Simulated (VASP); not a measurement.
SnO: single point with PBE+D3(BJ)

SnO, a slab with vacuum:

```
Sn O
1.0
     3.81921    0.00000    0.00000
     0.00000    3.81921    0.00000
     0.00000    0.00000   20.30677
Sn O
2 2
Cartesian
  1.9096 0.0000 8.9713
  0.0000 1.9096 11.3354
  0.0000 0.0000 10.1534
  1.9096 1.9096 10.1534
```

```json
{
  "Program": "VASP 6.6.1",
  "Task": "single point",
  "Functional": "PBE",
  "Dispersion": "D3(BJ)",
  "Potentials or basis": "VASP PAW PBE potentials, release 64 (Sn_d, O)",
  "Cutoff": "520 eV",
  "k mesh": "9 × 9 × 1",
  "Occupations": "gaussian, width 0.05 eV",
  "Spin": "no spin polarisation"
}
```

```yaml
Largest_force: 0.094 eV/Å
Band_gap_on_the_k_mesh: 3.08 eV (least direct gap 3.14 eV)
Dispersion_energy_per_atom: -0.137 eV
```

Forces in eV/Å, atoms in the order of the input:
```
Sn   0.000  0.000 -0.094
Sn   0.000  0.000  0.094
O    0.000  0.000  0.000
O    0.000  0.000  0.000
```

Levels at points of the mesh, in eV from the valence-band top:
```csv
k point,band 16,band 17,band 18,band 19,band 20,band 21,band 22,band 23,band 24,band 25
"(0.00, 0.00, 0.00)",-3.70,-2.08,-1.67,-1.67,-0.05,3.10,3.16,5.27,5.30,5.62
```

Wall time 2.4 min on 1 thread of Intel Xeon 8481C (shared host), peak memory 0.4 GiB.

Caveat: spin-orbit coupling is left out, which moves the levels of the heavy elements.
